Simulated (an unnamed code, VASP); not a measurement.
## BSe in VASP and in the unnamed code

```
CELL_PARAMETERS angstrom
1.82536 1.05387 3.02582
-1.82536 1.05387 3.02582
0.00000 -2.10775 3.02582
ATOMIC_POSITIONS crystal
B 0.00000 0.00000 0.00000
Se 0.50000 0.50000 0.50000
```

Alike in both runs: task relaxation of cell and atoms; functional PBE; k mesh 6 × 6 × 6; occupations gaussian, width 0.1 eV; no spin polarisation.

|  | VASP | unnamed code |
| --- | --- | --- |
| version | VASP 6.6.1 | unnamed code |
| potentials or method | VASP PAW PBE potentials, release 64 (B, Se), cutoff 500 eV | scalar-relativistic, plane waves, PAW |
| valence electrons in the cell | 9 | 19 |

VASP gave:

```
gap on the k mesh at the Fermi level, each at its own relaxed structure (eV) : none
relaxed volume (Å³/atom)                                                     : 12.94
relaxed length of the cell vector where the two differ most in proportion (Å)              : 3.321
```

**Question.** Estimate the unnamed code's values.

**Answer.** gap on the k mesh at the Fermi level, each at its own relaxed structure (eV): none; relaxed volume (Å³/atom): 12.93; relaxed length of the cell vector where the two differ most in proportion (Å): 3.320.

A gap of «none» marks a metal or a gap that the smearing closes. VASP's potentials hold 9 valence electrons a cell and the unnamed code's 19, so a difference there can come from the potentials and not from the codes.

Noted on VASP's run: the volume moved by over 15 %.

Cost of the runs:

|  | VASP | unnamed code |
| --- | --- | --- |
| wall time | not given | 4 s |
| run on | 1 core | 1 thread |
| processor | AMD EPYC 7R13 (Zen 3) | Intel Xeon 6975P-C (Granite Rapids) |
| launch command | `mpirun -np 1 vasp_std > vasp.out` | `dft run input.yaml --threads 1 --pin off --max-ram 2560MiB --backend cpu --events-out ev --progress --plain --runs-dir out` |

Each run was timed once on a shared host, so it is rough. The unnamed code's time covers its whole relaxation, of 6 steps. The unnamed code was a development build.
